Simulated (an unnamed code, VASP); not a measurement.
H2O in VASP and in the unnamed code

```
O H
1.0
    12.00000    0.00000    0.00000
     0.00000   12.50000    0.00000
     0.00000    0.00000   13.00000
O H
1 2
Direct
  0.50000 0.50000 0.52295
  0.50000 0.56114 0.47706
  0.50000 0.43886 0.47706
```

Alike in both runs: task single point; functional LDA; k mesh 1 × 1 × 1; occupations gaussian, width 0.01 eV; no spin polarisation.

|  | VASP | unnamed code |
| --- | --- | --- |
| version | VASP 6.6.1 | unnamed code |
| potentials or method | VASP PAW LDA potentials, release 64 (O_h, H_h) | scalar-relativistic, plane waves, PAW |
| plane-wave cutoff (eV) | 1000 | 420 |
| valence electrons in the cell | 8 | 8 |

The unnamed code gave:

| Quantity | Value |
| --- | --- |
| rms of the force components (eV/Å) | 0.039 |

Question: What did VASP give for the same quantities?

Answer: rms of the force components (eV/Å): 0.067.

LDA's correlation is that of Perdew and Zunger in VASP and of Perdew and Wang (1992) in the unnamed code. Atom by atom the forces differ by 0.044 eV/Å (rms over components).

Run times:

|  | VASP | unnamed code |
| --- | --- | --- |
| wall time | not given | 0.86 s |
| run on | 1 core | 4 threads |
| processor | Intel Xeon Platinum 8259CL (Skylake/Cascade Lake) | Arm Neoverse V1 |
| launch command | `mpirun -np 1 vasp_gam > vasp.out` | `dft run input.yaml --threads 4 --pin off --max-ram 12288MiB --backend cpu --events-out ev --progress --plain --runs-dir out` |

Each run was timed once on a host shared with other jobs, which can slow it. A time includes anything else that the run computed. The unnamed code was a development build. These times show the scale of the cost.
